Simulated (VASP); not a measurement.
Input of a VASP 6.6.1 run:

File INCAR:

```
SYSTEM = TiO
ALGO     = Normal         ! electronic algorithm
AMIX     = 0.2          
AMIX_MAG = 0.8          
BMIX     = 1E-4         
BMIX_MAG = 1E-4         
EDIFF    = 1E-6           ! SCF threshold, eV
ENCUT    = 600            ! plane-wave cutoff, eV
GGA_COMPAT= .FALSE.      
ISIF     = 2              ! what is computed and relaxed
ISMEAR   = 0              ! smearing method
ISYM     = -1           
I_CONSTRAINED_M= 1            
KPAR     = 4            
LAMBDA   = 10           
LASPH    = .TRUE.         ! aspherical terms in the spheres
LCHARG   = .TRUE.         ! write CHGCAR
LDAU     = .TRUE.         ! DFT+U
LDAUJ    = 0 0          
LDAUL    = 2 -1           ! shell
LDAUPRINT= 1            
LDAUTYPE = 2            
LDAUU    = 7 0            ! U, eV
LMAXMIX  = 4              ! l up to which the mixer works
LNONCOLLINEAR= .TRUE.         ! non-collinear magnetism
LORBIT   = 11             ! projections on sites
LREAL    = .FALSE.        ! projectors in reciprocal space
LVHAR    = .TRUE.       
LWAVE    = .FALSE.        ! write WAVECAR
MAGMOM   = 0 0 1.49 0 0 -1.49 0 0 0 0 0 0 ! initial moments
M_CONSTR = 0.577 0.577 0.577 0.577 0.577 0.577 0 0 0 0 0 0
NBANDS   = 50             ! bands
NELM     = 200            ! most SCF steps
PREC     = Accurate       ! precision mode
RWIGS    = 1.50 0.66    
SIGMA    = 0.05           ! smearing width, eV
```

File KPOINTS:

```
k-points
0
G
  7 7 4
  0 0 0
```

The input POSCAR:

```
TiO
1.0
    2.7083400800      0.0000000000      0.0000000000
    0.0000000000      2.7083400800      0.0000000000
    0.0000000000      0.0000000000      5.4166801600
Ti O
2 2
Direct
    0.0000000000      0.0000000000      0.0000000000
    0.0000000000      0.0000000000      0.5000000000
    0.5000000000      0.5000000000      0.2500000000
    0.5000000000      0.5000000000      0.7500000000
```

Potentials or basis: VASP PAW LDA potentials, release 64 (Ti_sv, O).

Launch:

```bash
$ cat potpaw_LDA.64/Ti_sv/POTCAR potpaw_LDA.64/O/POTCAR > POTCAR
$ mpirun -np 4 vasp_ncl > vasp.out
```

(1) Estimate the band gap on the k mesh.

Answers

(1) 0.33 eV.

Caveat: moments held by a penalty.

Time and hardware: the LDA+U single point behind this (4 atoms in its input) took 28 min of wall time on 4 MPI ranks of Intel Xeon Platinum 8559C (Emerald Rapids). The host was shared with other jobs, which can slow a run.
